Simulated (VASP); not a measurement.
Wanted: the native input for a VASP 6.6.1 run.

| Property | Result |
| --- | --- |
| Task | relaxation of cell and atoms |
| Functional | PBE |
| Potentials or basis | VASP PAW PBE potentials, release 64 (Ga_d, N) |
| Cutoff | 600 eV |
| k mesh | 10 × 10 × 10 |
| Occupations | gaussian, width 0.02 eV |
| Spin | no spin polarisation |
| Dipole correction | no |
| Further INCAR settings | ALGO = Normal; EDIFF = 1e-06; IBRION = 2; EDIFFG = -0.01; NSW = 80; ISIF = 3 |

The structure of GaN lies in POSCAR:

```
GaN
1.0
    0.0000000000      3.6407198293      2.7728019630
    1.6161276894      0.0000000000      2.7728019630
    1.6161276894      3.6407198293      0.0000000000
Ga N
1 1
Direct
    0.0009005314      0.0009005314      0.9990994686
    0.6657994586      0.6657994586      0.3342005414
```

These files were run (other wordings do the same):

INCAR

```
PREC = Accurate
ENCUT = 600
EDIFF = 1E-6
ISMEAR = 0
SIGMA = 0.02
LREAL = False
LASPH = True
NELM = 80
ALGO = Normal
ISIF = 3
LWAVE = False
LCHARG = False
GGA = PE
IBRION = 2
NSW = 80
EDIFFG = -0.01
```

KPOINTS

```
regular mesh
0
Gamma
  10 10 10
```

Potentials or basis: VASP PAW PBE potentials, release 64 (Ga_d, N).

Launch:

```console
$ cat potpaw_PBE.64/Ga_d/POTCAR potpaw_PBE.64/N/POTCAR > POTCAR
$ mpirun -np 1 vasp_std > vasp.out
```

It gave:

| Item | Value |
| --- | --- |
| Relaxed volume | 15.50 Å³/atom |
| Relaxed cell | a = 4.428 Å, b = 3.204 Å, c = 3.820 Å, α = 77.61°, β = 44.97°, γ = 57.42° |
| Space group after relaxing (to 0.1 Å) | Fmm2 (No. 42) |
| Energy gained by relaxing | 1.0 meV/atom |
| Ionic steps | 21 |
| Pressure after relaxing | 0.0 GPa |
| Largest force after relaxing | 0.006 eV/Å |
| Band gap on the k mesh | 1.09 eV (least direct gap 1.67 eV) |

Run time: 24 min on 1 thread of Intel Xeon 8259CL (shared host), peak memory 0.27 GiB.
